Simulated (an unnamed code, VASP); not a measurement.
**Two plane-wave programs on Al3InSb4**

```
CELL_PARAMETERS angstrom
4.49162 0.00000 0.00000
0.00000 4.49162 0.00000
0.00000 0.00000 12.52035
ATOMIC_POSITIONS crystal
Al 0.50000 0.50000 0.25758
Al 0.00000 0.00000 0.50000
Al 0.50000 0.50000 0.74242
In 0.00000 0.00000 0.00000
Sb 0.50000 0.00000 0.62121
Sb 0.00000 0.50000 0.86196
Sb 0.50000 0.00000 0.13804
Sb 0.00000 0.50000 0.37879
```

Alike in both runs: functional PBE; k mesh 4 × 4 × 2; occupations gaussian, width 0.1 eV; no spin polarisation.

The unnamed code relaxed the structure, and its values are those at the end. VASP's run is a single point on that final structure, the one shown.

|  | VASP | unnamed code |
| --- | --- | --- |
| version | VASP 6.6.1 | unnamed code |
| potentials or method | VASP PAW PBE potentials, release 64 (Al, In_d, Sb), cutoff 500 eV | scalar-relativistic, plane waves, PAW |
| valence electrons in the cell | 42 | 82 |

VASP gave:

* gap on the k mesh at the Fermi level (eV): 0.75
* least direct gap on the mesh (eV): 0.75
* pressure (GPa): 0.2
* rms of the force components (eV/Å): 0.004

**Question.** Estimate the unnamed code's values.

**Answer.** gap on the k mesh at the Fermi level (eV): 0.75; least direct gap on the mesh (eV): 0.75; pressure (GPa): 0.1; rms of the force components (eV/Å): 0.001.

VASP's potentials hold 42 valence electrons a cell and the unnamed code's 82, so a difference there can come from the potentials and not from the codes.

Spin-orbit coupling is off throughout.

How long it took:

- unnamed code: 73 s of wall time on 1 thread of an Arm Neoverse V2, started by `dft run input.yaml --threads 1 --pin off --max-ram 2560MiB --backend cpu --events-out ev --progress --plain --runs-dir out`.

Each run was timed once on a host shared with other jobs, which can slow it. The unnamed code's time covers its whole relaxation, of 7 steps. The unnamed code was a development build.
